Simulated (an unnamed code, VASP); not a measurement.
One calculation of Ti, two programs

```
Ti
1.0
     2.96549    0.00000    0.00000
    -1.48274    2.56819    0.00000
     0.00000    0.00000    9.56428
Ti
4
Direct
  0.00000 0.00000 0.00000
  0.00000 0.00000 0.50000
  0.33333 0.66667 0.75000
  0.66667 0.33333 0.25000
```

Alike in both runs: task relaxation of cell and atoms; functional PBEsol; k mesh 6 × 6 × 2; occupations gaussian, width 0.1 eV; no spin polarisation.

```csv
,VASP,unnamed code
version,VASP 6.6.1,unnamed code
potentials or method,"VASP PAW PBE potentials, release 64 (Ti_sv)","scalar-relativistic, plane waves, PAW"
plane-wave cutoff (eV),550,420
valence electrons in the cell,48,48
```

The unnamed code gave:

- gap on the k mesh at the Fermi level, each at its own relaxed structure (eV): none
- relaxed volume (Å³/atom): 16.78
- relaxed length of the cell vector where the two differ most in proportion (Å): 2.887

Question: What did VASP give for the same quantities?

Answer: gap on the k mesh at the Fermi level, each at its own relaxed structure (eV): none; relaxed volume (Å³/atom): 16.74; relaxed length of the cell vector where the two differ most in proportion (Å): 2.884.

VASP's potentials were made for PBE, not for PBEsol. A gap of «none» marks a metal or a gap that the smearing closes.

The k mesh is coarse, so the values compare programs but aren't converged.
